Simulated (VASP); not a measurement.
# InSb (zincblende type) (F-43m) in VASP: notebook

Runs on InSb (zincblende type). Level: PBEsol. Tasks: single point.

Everything below comes from runs of VASP 6.6.1. Logs are shortened: lines on timing, memory, paths and dates and some standing lists are left out, and cuts for length are marked.

### Step 1. The cell of the first run

It takes space group F-43m (No. 216, cubic). The conventional cell has a = 5.617 Å, b = 5.617 Å, c = 5.617 Å, α = 90.00°, β = 90.00°, γ = 90.00°. In (site symmetry -43m) has 4 Sb at 2.43 Å within 3.2 Å. Sb (site symmetry -43m) has 4 In at 2.43 Å within 3.2 Å.

### Step 2. Single point, PBEsol (22.15 Å³/atom)

INCAR

```
PREC = Accurate ; ENCUT = 500
EDIFF = 1E-6 ; ISMEAR = -1
SIGMA = 0.05 ; LREAL = False
LASPH = True ; NELM = 120
ALGO = Normal ; ISIF = 2
LWAVE = False ; LCHARG = True
GGA = PS ; LELF = True
LVHAR = True ; NBANDS = 16
GGA_COMPAT = False
```

KPOINTS

```
regular mesh
0
Gamma
  11 11 11
```

POSCAR

```
InSb
1.0
    0.0000000000      2.8082712256      2.8082712256
    2.8082712256      0.0000000000      2.8082712256
    2.8082712256      2.8082712256      0.0000000000
In Sb
1 1
Direct
    0.0000000000      0.0000000000      0.0000000000
    0.2500000000      0.2500000000      0.2500000000
```

Potentials or basis: VASP PAW PBE potentials, release 64 (In_d, Sb).

On the command line:

```console
cat potpaw_PBE.64/In_d/POTCAR potpaw_PBE.64/Sb/POTCAR > POTCAR
mpirun -np 1 vasp_std > vasp.out
```

OUTCAR:

```text
PREC = Accurate
   ENCUT = 500
   EDIFF = 1E-6
   ISMEAR = -1
   LREAL = False
   LASPH = True
   NELM = 120
   ISIF = 2
   GGA = PS

 ion  position               nearest neighbor table
   1  0.000  0.000  0.000-   2 2.43   2 2.43   2 2.43   2 2.43
   2  0.250  0.250  0.250-   1 2.43   1 2.43   1 2.43   1 2.43

  LATTYP: Found a face centered cubic cell.
 ALAT       =     5.6165424512

  Lattice vectors:

 A1 = (   0.0000000000,   2.8082712256,   2.8082712256)
 A2 = (   2.8082712256,   0.0000000000,   2.8082712256)
 A3 = (   2.8082712256,   2.8082712256,   0.0000000000)

Analysis of symmetry for initial positions (statically):
=====================================================================
 Subroutine PRICEL returns:
 Original cell was already a primitive cell.

 Routine SETGRP: Setting up the symmetry group for a
 face centered cubic supercell.

 Subroutine GETGRP returns: Found 24 space group operations
 (whereof 24 operations were pure point group operations)
 out of a pool of 48 trial point group operations.

The static configuration has the point symmetry T_d .

Analysis of symmetry for dynamics (positions and initial velocities):
=====================================================================
 Subroutine PRICEL returns:
 Original cell was already a primitive cell.

 Routine SETGRP: Setting up the symmetry group for a
 face centered cubic supercell.

 Subroutine GETGRP returns: Found 24 space group operations
 (whereof 24 operations were pure point group operations)
 out of a pool of 48 trial point group operations.

The dynamic configuration has the point symmetry T_d .

 Subroutine INISYM returns: Found 24 space group operations
 (whereof 24 operations are pure point group operations),
 and found     1 'primitive' translations

----------------------------------------------------------------------------------------

                                     Primitive cell

  volume of cell :      44.2942

  direct lattice vectors                    reciprocal lattice vectors
     0.000000000  2.808271226  2.808271226    -0.178045481  0.178045481  0.178045481
     2.808271226  0.000000000  2.808271226     0.178045481 -0.178045481  0.178045481
     2.808271226  2.808271226  0.000000000     0.178045481  0.178045481 -0.178045481

  length of vectors
     3.971495254  3.971495254  3.971495254     0.308383818  0.308383818  0.308383818

  position of ions in fractional coordinates (direct lattice)
     0.000000000  0.000000000  0.000000000
     0.250000000  0.250000000  0.250000000

  ion indices of the primitive-cell ions
   primitive index   ion index
                 1           1
                 2           2

----------------------------------------------------------------------------------------

 KPOINTS: regular mesh

Automatic generation of k-mesh.
 Grid dimensions read from file:
 generate k-points for:   11   11   11

 Generating k-lattice:

  Cartesian coordinates                     Fractional coordinates (reciprocal lattice)
    -0.016185953  0.016185953  0.016185953     0.090909091  0.000000000  0.000000000
     0.016185953 -0.016185953  0.016185953     0.000000000  0.090909091  0.000000000
     0.016185953  0.016185953 -0.016185953     0.000000000  0.000000000  0.090909091

  Length of vectors
     0.028034893  0.028034893  0.028034893

  Shift w.r.t. Gamma in fractional coordinates (k-lattice)
     0.000000000  0.000000000  0.000000000

 Subroutine IBZKPT returns following result:
 ===========================================

 Found     56 irreducible k-points:

 Following reciprocal coordinates:
            Coordinates               Weight
  0.000000  0.000000  0.000000      1.000000
  0.090909  0.000000  0.000000      8.000000
  0.181818  0.000000  0.000000      8.000000
  0.272727  0.000000  0.000000      8.000000
  0.363636  0.000000  0.000000      8.000000
  0.454545  0.000000  0.000000      8.000000
[... 16 lines left out ...]
 -0.272727  0.181818  0.000000     24.000000
 -0.181818  0.181818  0.000000     12.000000
 [... further k-points ...]
   k-points           NKPTS =     56   k-points in BZ     NKDIM =     56   number of bands    NBANDS=     16
   number of dos      NEDOS =    301   number of ions     NIONS =      2
   total plane-waves  NPLWV =  27000
   dimension x,y,z NGX =    30 NGY =   30 NGZ =   30
   dimension x,y,z NGXF=    60 NGYF=   60 NGZF=   60
   ions per type =               1   1
   NGX,Y,Z   is equivalent  to a cutoff of  12.56, 12.56, 12.56 a.u.
   NGXF,Y,Z  is equivalent  to a cutoff of  25.12, 25.12, 25.12 a.u.
 SYSTEM =  unknown system
   PREC   = accura    normal or accurate (medium, high low for compatibility)
   ISTART =      0    job   : 0-new  1-cont  2-samecut
   ICHARG =      2    charge: 1-file 2-atom 10-const
   ISPIN  =      1    spin polarized calculation?
   LNONCOLLINEAR =      F non collinear calculations
   LSORBIT =      F    spin-orbit coupling
   LASPH  =      T    aspherical Exc in radial PAW
   ENCUT  =  500.0 eV  36.75 Ry    6.06 a.u.   7.24  7.24  7.24*2*pi/ulx,y,z
   NELM   =    120;   NELMIN=  2; NELMDL= -5     # of ELM steps
   EDIFF  = 0.1E-05   stopping-criterion for ELM
   LREAL  =      F    real-space projection
   EDIFFG = 0.1E-04   stopping-criterion for IOM
   NSW    =      0    number of steps for IOM
   IBRION =     -1    ionic relax: 0-MD 1-quasi-New 2-CG
   NFREE  =      0    steps in history (QN), initial steepest desc. (CG)
   ISIF   =      2    stress and relaxation
   ISYM   =      2    0-nonsym 1-usesym 2-fastsym
   POTIM  = 0.5000    time-step for ionic-motion
   TEBEG  =    0.0;   TEEND  =   0.0 temperature during run
   PSTRESS=    0.0 pullay stress
   NELECT =      18.0000    total number of electrons
   NUPDOWN=      -1.0000    fix difference up-down
   EMIN   =  10.00;   EMAX   =-10.00  energy-range for DOS
   EFERMI =   0.00;   METHOD = LEGACY
   ISMEAR =    -1;   SIGMA  =   0.05  broadening in eV -4-tet -1-fermi 0-gaus
   EFERMI_NEDOS =   21; number of points for ismear=-14 and -15
   IALGO  =     38    algorithm
   IMIX   =      4    mixing-type and parameters
     AMIX     =   0.40;   BMIX     =  1.00
     AMIX_MAG =   1.60;   BMIX_MAG =  1.00
  volume/ion in A,a.u.               =      22.15       149.46
  Fermi-wavevector in a.u.,A,eV,Ry     =   1.212597  2.291477 20.005902  1.470392
  Thomas-Fermi vector in A             =   2.348076
   LORBIT       =      0    0 simple, 1 ext, 2 COOP (PROOUT), +10 PAW based schemes
   GGA     = PS    functional components
   LHFCALC =     F    Hartree Fock is set to
   AEXX    =    0.0000 exact exchange contribution
   IVDW    =     0    specifies the selected vdW correction
   LEPSILON=     F    determine dielectric tensor
   LRPA    =     F    only Hartree local field effects (RPA)
 non-spin polarized calculation
  energy-cutoff  :      500.00
  volume of cell :       44.29
 maximum number of plane-waves:      1139
 NGX is ok and might be reduce to    30

 number of electron      17.9999999 magnetization

 Free energy of the ion-electron system (eV)
  ---------------------------------------------------
  ext. energy  EPLUGINS =         0.00000000
  ---------------------------------------------------
  free energy    TOTEN  =        -4.87090967 eV

  energy without entropy =       -4.87047505  energy(sigma->0) =       -4.87069236

 E-fermi :  10.9488     XC(G=0): -10.8333

 val. band max:       10.9091501171   @ k =   0.0000   0.0000   0.0000
 cond. band min:      11.0468295182   @ k =   0.4545   0.4545   0.0000
 fundamental gap:      0.1376794011
 Fermi energy:        10.9488219115

 k-point     1 :       0.0000    0.0000    0.0000
  band No.  band energies     occupation
      1      -5.5282      2.00000
      2      -5.5282      2.00000
      3      -5.5282      2.00000
      4      -5.2302      2.00000
      5      -5.2302      2.00000
      6      -3.6249      2.00000
[... 8 lines left out ...]
     15      19.2751      0.00000
     16      19.2751      0.00000

 k-point     2 :       0.0909    0.0000    0.0000
  band No.  band energies     occupation
      1      -5.5526      2.00000
      2      -5.5207      2.00000
      3      -5.5207      2.00000
      4      -5.2316      2.00000
      5      -5.2316      2.00000
      6      -3.4851      2.00000
[... 8 lines left out ...]
     15      18.5457      0.00000
     16      18.5457      0.00000

 k-point     3 :       0.1818    0.0000    0.0000
  band No.  band energies     occupation
      1      -5.6116      2.00000
      2      -5.5018      2.00000
      3      -5.5018      2.00000
      4      -5.2343      2.00000
      5      -5.2343      2.00000
      6      -3.0804      2.00000
[... 8 lines left out ...]
     15      18.0508      0.00000
     16      18.0508      0.00000

 k-point     4 :       0.2727    0.0000    0.0000
  band No.  band energies     occupation
      1      -5.6790      2.00000
      2      -5.4796      2.00000
      3      -5.4796      2.00000
      4      -5.2349      2.00000
      5      -5.2349      2.00000
      6      -2.4450      2.00000
[... 8 lines left out ...]
     15      18.3483      0.00000
     16      18.3483      0.00000
[... 324 lines left out ...]
 k-point    22 :      -0.3636    0.1818    0.0000
  band No.  band energies     occupation
      1      -5.7709      2.00000
      2      -5.4392      2.00000
      3      -5.4275      2.00000
      4      -5.2433      2.00000
      5      -5.2398      2.00000
      6      -0.7277      2.00000
[... 8 lines left out ...]
     15      19.3212      0.00000
     16      20.2909      0.00000

 k-point    23 :      -0.2727    0.1818    0.0000
  band No.  band energies     occupation
      1      -5.7401      2.00000
      2      -5.4466      2.00000
      3      -5.4461      2.00000
      4      -5.2478      2.00000
      5      -5.2372      2.00000
      6      -1.5093      2.00000
[... 8 lines left out ...]
     15      19.7013      0.00000
     16      21.6712      0.00000

 k-point    24 :      -0.1818    0.1818    0.0000
  band No.  band energies     occupation
      1      -5.6963      2.00000
      2      -5.4713      2.00000
      3      -5.4598      2.00000
      4      -5.2482      2.00000
      5      -5.2338      2.00000
      6      -2.2390      2.00000
[... 8 lines left out ...]
     15      19.6929      0.00000
     16      20.9306      0.00000

 [... further k-points ...]

------------------------ aborting loop because EDIFF is reached ----------------------------------------

  FORCE on cell =-STRESS in cart. coord.  units (eV):
  Direction    XX          YY          ZZ          XY          YZ          ZX
  --------------------------------------------------------------------------------------
  -------------------------------------------------------------------------------------
  Total       15.2426200     15.2426200     15.2426200      0.0000000      0.0000000     -0.0000000
  in kB      551.3445145    551.3445145    551.3445145      0.0000000      0.0000000     -0.0000000
  external PRESSURE =     551.3445145 kB  Pullay stress =       0.0000000 kB

 VOLUME and BASIS-vectors are now :
 -----------------------------------------------------------------------------
  energy-cutoff  :      500.00
  volume of cell :       44.29
      direct lattice vectors                 reciprocal lattice vectors
     0.000000000  2.808271226  2.808271226    -0.178045481  0.178045481  0.178045481
     2.808271226  0.000000000  2.808271226     0.178045481 -0.178045481  0.178045481
     2.808271226  2.808271226  0.000000000     0.178045481  0.178045481 -0.178045481

 POSITION                                       TOTAL-FORCE (eV/Angst)
 -----------------------------------------------------------------------------------
      0.00000      0.00000      0.00000        -0.000000      0.000000     -0.000000
      1.40414      1.40414      1.40414         0.000000     -0.000000      0.000000
 -----------------------------------------------------------------------------------
    total drift:                                0.000000      0.000000      0.000001

  FREE ENERGIE OF THE ION-ELECTRON SYSTEM (eV)
  ---------------------------------------------------
  free  energy   TOTEN  =        -4.8709096735 eV

  energy  without entropy=       -4.8704750483  energy(sigma->0) =       -4.87069236
```

Run time: 33 s. Hardware: 1 thread of Intel Xeon 8481C, shared host; peak memory 0.19 GiB.

Results:

| Quantity | Value |
| --- | --- |
| Free energy | -4.8709 eV |
| Pressure | 55.1 GPa |
| Band gap on the k mesh | 0.14 eV (least direct gap 2.22 eV) |

Caveat: the cell stands under pressure; semilocal functionals underestimate gaps, and a narrow one can read as zero; the PAW data sets were made with another functional, which shifts forces and pressure a little; spin-orbit coupling is left out, which moves the levels of the heavy elements; an odd mesh through Γ misses points on the zone boundary, where band edges can lie.

### Step 3. Single point, PBEsol (32.53 Å³/atom)

This run uses another cell than the first one, of 32.53 Å³/atom.

INCAR

```
SYSTEM = InSb
ALGO = Normal ; EDIFF = 1E-6
ENCUT = 500 ; GGA = PS
GGA_COMPAT = .FALSE. ; ISIF = 2
ISMEAR = -1 ; LASPH = .TRUE.
LCHARG = .FALSE. ; LREAL = .FALSE.
LWAVE = .FALSE. ; NBANDS = 16
NELM = 120 ; PREC = Accurate
SIGMA = 0.05
```

KPOINTS

```
k-points
0
G
  11 11 11
  0 0 0
```

POSCAR

```
InSb
1.0
    0.0000000000      3.1921871372      3.1921871372
    3.1921871372      0.0000000000      3.1921871372
    3.1921871372      3.1921871372      0.0000000000
In Sb
1 1
Direct
    0.0000000000      0.0000000000      0.0000000000
    0.2500000000      0.2500000000      0.2500000000
```

Potentials or basis: VASP PAW PBE potentials, release 64 (In_d, Sb).

On the command line:

```console
cat potpaw_PBE.64/In_d/POTCAR potpaw_PBE.64/Sb/POTCAR > POTCAR
mpirun -np 1 vasp_std > vasp.out
```

Wall time 63 s (1 thread of Intel Xeon 8481C, shared host); peak memory 0.23 GiB.

Results (log left out):

| Property | Result |
| --- | --- |
| Free energy | -7.6606 eV |
| Pressure | 3.1 GPa |
| Band gap on the k mesh | zero (filled and empty bands touch) |

Levels at points of the mesh, in eV from the Fermi level:
```csv
k point,band 7,band 8,band 9,band 10,band 11,band 12
"(0.00, 0.00, 0.00)",-0.09,-0.08,-0.08,-0.08,2.84,2.84
```

Caveat: the cell stands under pressure; semilocal functionals underestimate gaps, and a narrow one can read as zero; the PAW data sets were made with another functional, which shifts forces and pressure a little; spin-orbit coupling is left out, which moves the levels of the heavy elements.

The gap in the log of VASP goes by the Fermi energy; the results here count the filled bands.